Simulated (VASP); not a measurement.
Crystal: YMg3.

```
Y Mg
1.0
     0.00000    3.65000    3.65000
     3.65000    0.00000    3.65000
     3.65000    3.65000    0.00000
Y Mg
1 3
Direct
  0.00000 0.00000 0.00000
  0.50000 0.50000 0.50000
  0.25000 0.25000 0.25000
  0.75000 0.75000 0.75000
```

| Item | Value |
| --- | --- |
| Program | VASP 6.6.1 |
| Task | relaxation of cell and atoms |
| Functional | LDA |
| Potentials or basis | VASP PAW LDA potentials, release 64 (Y_sv, Mg) |
| Cutoff | 600 eV |
| k mesh | 5 × 5 × 5 |
| Occupations | gaussian, width 0.1 eV |
| Spin | no spin polarisation |

At the start: pressure -2.8 GPa; volume 24.31 Å³/atom.

Problem. Where does the relaxation end?

Solution. Over 3 steps the energy falls by 14.6 meV/atom and the volume is 22.70 Å³/atom (-6.6 %); space group Fm-3m (No. 225, to 0.1 Å) before and after.

The path:
```
step  energy change (eV)  largest force (eV/Å)  pressure (GPa)  volume (Å³)
   1              0.0000                0.0000           -2.76        97.25
   2             -0.0578                0.0000           -0.34        91.48
   3             -0.0585                0.0000            0.00        90.81
```

Final structure:
```
Y Mg
1.0
     0.00000    3.56755    3.56755
     3.56755    0.00000    3.56755
     3.56755    3.56755    0.00000
Y Mg
1 3
Direct
  0.00000 0.00000 0.00000
  0.50000 0.50000 0.50000
  0.25000 0.25000 0.25000
  0.75000 0.75000 0.75000
```

The LDA cell relaxation behind this (4 atoms in its input) took 43 s of wall time on one MPI rank of Intel Xeon Platinum 8375C (Ice Lake). Command: `mpirun -np 1 vasp_std > vasp.out`. The host was shared, so the time is rough.
